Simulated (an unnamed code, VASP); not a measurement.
**Ti2Ge: VASP beside the unnamed code**

The input INCAR:

```
PREC = Accurate
ENCUT = 620
EDIFF = 1E-6
ISMEAR = 0
SIGMA = 0.1
LREAL = False
LASPH = True
NELM = 300
ALGO = All
ISIF = 2
LWAVE = False
LCHARG = False
GGA = PE
NBANDS = 47
GGA_COMPAT = False
ISEARCH = 1
KPAR = 4
```

File KPOINTS:

```
Automatic mesh
0
Gamma
  4 4 4
```

Contents of POSCAR:

```
Ti2Ge
1.0
    0.0000000000      3.7547860300      3.7547860300
    3.7547860300      0.0000000000      3.7547860300
    3.7547860300      3.7547860300      0.0000000000
Ti Ge
4 2
Direct
    0.3989499300      0.3989499300      0.3989499300
    0.3989499300      0.3989499300      0.8031502000
    0.3989499300      0.8031502000      0.3989499300
    0.8031502000      0.3989499300      0.3989499300
    0.2500000000      0.2500000000      0.2500000000
    0.0000000000      0.0000000000      0.0000000000
```

Input for the unnamed code:

```yaml
crystal:
  lattice:
    - [0.0, 3.75478603, 3.75478603]
    - [3.75478603, 0.0, 3.75478603]
    - [3.75478603, 3.75478603, 0.0]
  atoms:
    - { symbol: Ti, position: [0.39894993, 0.39894993, 0.39894993] }
    - { symbol: Ti, position: [0.39894993, 0.39894993, 0.8031502] }
    - { symbol: Ti, position: [0.39894993, 0.8031502, 0.39894993] }
    - { symbol: Ti, position: [0.8031502, 0.39894993, 0.39894993] }
    - { symbol: Ge, position: [0.25, 0.25, 0.25] }
    - { symbol: Ge, position: [0.0, 0.0, 0.0] }
basis:
  ecutwfc: 420
kpoints:
  mp_grid: { grid: [4, 4, 4] }
hamiltonian:
  xc: pbe
scf:
  occupations: { method: gaussian, width: 0.1 }
  lower_state_search: "off"
output:
  forces: true
  stress: true
  eigenvalues: true
```

Alike in both runs: task single point; functional PBE; k mesh 4 × 4 × 4; occupations gaussian, width 0.1 eV; no spin polarisation.

|  | VASP | unnamed code |
| --- | --- | --- |
| version | VASP 6.6.1 | unnamed code |
| potentials or method | VASP PAW PBE potentials, release 64 (Ti_sv, Ge_d) | scalar-relativistic, plane waves, PAW |
| plane-wave cutoff (eV) | 620 | 420 |
| valence electrons in the cell | 76 | 76 |

|  | VASP | unnamed code | unnamed code less VASP |
| --- | --- | --- | --- |
| gap on the k mesh at the Fermi level (eV) | none | none | - |
| rms of the force components (eV/Å) | 2.054 | 2.114 | +0.0605 |

Atom by atom the forces differ by 0.061 eV/Å (rms over components). A gap of «none» marks a metal or a gap that the smearing closes. The functional is the same, so the differences come from potentials, cutoffs and numerics.

The k mesh is coarse, so the values compare programs but aren't converged.

Time and hardware:

|  | VASP | unnamed code |
| --- | --- | --- |
| wall time | not given | 2.9 s |
| run on | 4 cores (one MPI rank each) | 1 thread |
| processor | AMD EPYC 7R43 (Zen 3) | Intel Xeon Platinum 8488C (Sapphire Rapids) |
| launch command | `mpirun -np 4 vasp_std > vasp.out` | `dft run input.yaml --threads 1 --pin off --max-ram 2560MiB --backend cpu --events-out ev --progress --plain --runs-dir out` |

Each run was timed once on a host shared with other jobs, which can slow it. A run may also have computed things that aren't shown. The unnamed code was a development build. These times show the scale of the cost.
